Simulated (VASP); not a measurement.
System: BAs, a slab with vacuum.

```xyz
2
Lattice="3.3657 0.0000 0.0000 -1.6829 2.9148 0.0000 0.0000 0.0000 24.6000" Properties=species:S:1:pos:R:3 pbc="T T T"
B     0.0000    1.9432    8.1999
As    1.6829    0.9716    8.2001
```

Base run:

```yaml
Program: VASP 6.6.1
Functional: r2SCAN
Potentials_or_basis: VASP PAW PBE potentials, release 64 (B, As)
Cutoff: 460 eV
k_mesh: 6 × 6 × 1
Occupations: gaussian, width 0.01 eV
Spin: no spin polarisation
```

Its results: band gap on the k mesh 0.97 eV.

Task: After a change of settings the same cell gave: band gap on the k mesh 1.29 eV. Which change was it?
A. functional from r2SCAN to PBE-based screened hybrid with 30 % exact exchange; cutoff from 460 eV to 420 eV
B. functional from r2SCAN to PBE-based screened hybrid with 40 % exact exchange; cutoff from 460 eV to 420 eV
C. occupations from gaussian, width 0.01 eV to gaussian, width 0.001 eV
D. dispersion from none to rVV10

Result: B.

Time and hardware: 7 timed runs behind this (inputs of 2 atoms) took 79 s to 5.3 min of wall time each (median 2.5 min), on one MPI rank of Intel Xeon Platinum 8375C (Ice Lake). Launch command: `mpirun -np 1 vasp_std > vasp.out`. The hosts were shared with other jobs.
